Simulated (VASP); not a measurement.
Input of a VASP 6.6.1 run:

INCAR

```
ALGO     = Normal         # electronic algorithm
EDIFF    = 1E-6           # SCF threshold, eV
ENCUT    = 600            # plane-wave cutoff, eV
GGA      = PE             # functional
GGA_COMPAT= False        
ISIF     = 2              # what is computed and relaxed
ISMEAR   = 0              # smearing method
LASPH    = True           # aspherical terms in the spheres
LCHARG   = True           # write CHGCAR
LELF     = True           # ELF
LREAL    = False          # projectors in reciprocal space
LVHAR    = True         
LWAVE    = False          # write WAVECAR
NBANDS   = 16             # bands
NELM     = 120            # most SCF steps
PREC     = Accurate       # precision mode
SIGMA    = 0.01           # smearing width, eV
```

File KPOINTS:

```
k-points
0
Gamma
  4 4 4
```

POSCAR

```
CuCl
1.0
    0.0000000000      2.7325623600      2.7325623600
    2.7325623600      0.0000000000      2.7325623600
    2.7325623600      2.7325623600      0.0000000000
Cu Cl
1 1
Direct
    0.0000000000      0.0000000000      0.0000000000
    0.2500000000      0.2500000000      0.2500000000
```

Potentials or basis: VASP PAW PBE potentials, release 64 (Cu, Cl).

Command:

```sh
$ cat potpaw_PBE.64/Cu/POTCAR potpaw_PBE.64/Cl/POTCAR > POTCAR
$ mpirun -np 1 vasp_std > vasp.out
```

**Question.** Estimate the band gap on the k mesh.

**Answer.** 0.49 eV, direct.

**Question.** Estimate the pressure.

**Answer.** -0.9 GPa.

Caveat: the k points lie up to 0.50 Å⁻¹ apart. As with any semilocal functional, this PBE gap is likely too small.

The PBE single point behind this (2 atoms in its input) took 6.8 s on one MPI rank of AMD EPYC 7R13 (Zen 3). The host was shared, so the time is rough.
